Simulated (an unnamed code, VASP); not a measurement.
**Two plane-wave programs on CaF2**

```
CELL_PARAMETERS angstrom
0.00000 2.73125 2.94975
2.73125 0.00000 2.94975
2.73125 2.73125 0.00000
ATOMIC_POSITIONS crystal
Ca 0.00000 0.00000 0.00000
F 0.25000 0.25000 0.25000
F 0.75000 0.75000 0.75000
```

Change from the starting cell: strain +0.000 along x and y, +0.080 along z, atoms carried along.

Alike in both runs: task single point; functional PBE; k mesh 8 × 8 × 8; occupations gaussian, width 0.05 eV; no spin polarisation.

|  | VASP | unnamed code |
| --- | --- | --- |
| version | VASP 6.6.1 | unnamed code |
| potentials or method | VASP PAW PBE potentials, release 64 (Ca_sv, F), cutoff 600 eV | scalar-relativistic, plane waves, PAW |
| valence electrons in the cell | 24 | 24 |

VASP gave:

| Property | Result |
| --- | --- |
| gap on the k mesh at the Fermi level (eV) | 6.57 |
| least direct gap on the mesh (eV) | 6.79 |
| pressure (GPa) | -3.4 |
| traceless stress, the component that is largest in VASP (GPa) | -5.69 |

Problem. Estimate the unnamed code's values.

Solution. gap on the k mesh at the Fermi level (eV): 6.58; least direct gap on the mesh (eV): 6.81; pressure (GPa): -3.5; traceless stress, the component that is largest in VASP (GPa): -5.73.

With one functional, cell and mesh, what is left measures potentials, basis and numerics.

Run times:

- unnamed code: 3.2 s of wall time on 1 thread (processor not recorded), started by `dft run input.yaml --threads 1 --pin off --max-ram 1228MiB --backend cpu --events-out ev --progress --plain --runs-dir out`.

Each run was timed once on a host shared with other jobs, which can slow it. A run may also have computed things that aren't shown. The unnamed code was a development build.
